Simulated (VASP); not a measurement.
Crystal: ZnS.

```
CELL_PARAMETERS angstrom
3.81100 0.00000 0.00000
-1.90550 3.30042 0.00000
0.00000 0.00000 6.23400
ATOMIC_POSITIONS crystal
Zn 0.33333 0.66667 0.00000
Zn 0.66667 0.33333 0.50000
S 0.33333 0.66667 0.38500
S 0.66667 0.33333 0.88500
```

| Quantity | Value |
| --- | --- |
| Program | VASP 6.6.1 |
| Task | relaxation of cell and atoms |
| Functional | RPBE |
| Potentials or basis | VASP PAW PBE potentials, release 64 (Zn, S) |
| Cutoff | 500 eV |
| k mesh | 3 × 3 × 2 |
| Occupations | gaussian, width 0.01 eV |
| Spin | no spin polarisation |

At the start: pressure 5.7 GPa; volume 19.60 Å³/atom.

Q: Where does the relaxation end?

A: Over 8 steps the energy falls by 32.6 meV/atom and the volume is 21.14 Å³/atom (+7.8 %); space group P6_3mc (No. 186, to 0.1 Å) before and after.

The path:
```tsv
step	energy change (eV)	largest force (eV/Å)	pressure (GPa)	volume (Å³)
1	0.0000	0.3799	5.71	78.41
2	-0.1185	0.0723	-1.38	86.60
3	-0.1262	0.1223	-0.16	84.81
4	-0.1262	0.1184	-0.25	84.94
5	-0.1286	0.0642	-0.11	84.75
6	-0.1293	0.0092	0.04	84.56
7	-0.1303	0.0071	0.04	84.56
8	-0.1305	0.0055	0.05	84.56
```

Final structure:
```yaml
crystal:
  lattice:
    - [3.92125, 0.00000, 0.00000]
    - [-1.96063, 3.39590, 0.00000]
    - [0.00000, 0.00000, 6.35019]
  atoms:
    - { symbol: Zn, position: [0.33333, 0.66667, 0.00491] }
    - { symbol: Zn, position: [0.66667, 0.33333, 0.50491] }
    - { symbol: S, position: [0.33333, 0.66667, 0.38009] }
    - { symbol: S, position: [0.66667, 0.33333, 0.88009] }
```

Caveat: the k points lie up to 0.62 Å⁻¹ apart in the final cell; the PAW data sets were made with another functional, which shifts forces and pressure a little.

The RPBE cell relaxation behind this (4 atoms in its input) took 89 s (wall time) on one MPI rank of Intel Xeon 8481C. Launch command: `mpirun -np 1 vasp_std > vasp.out`. The host was shared with other jobs.
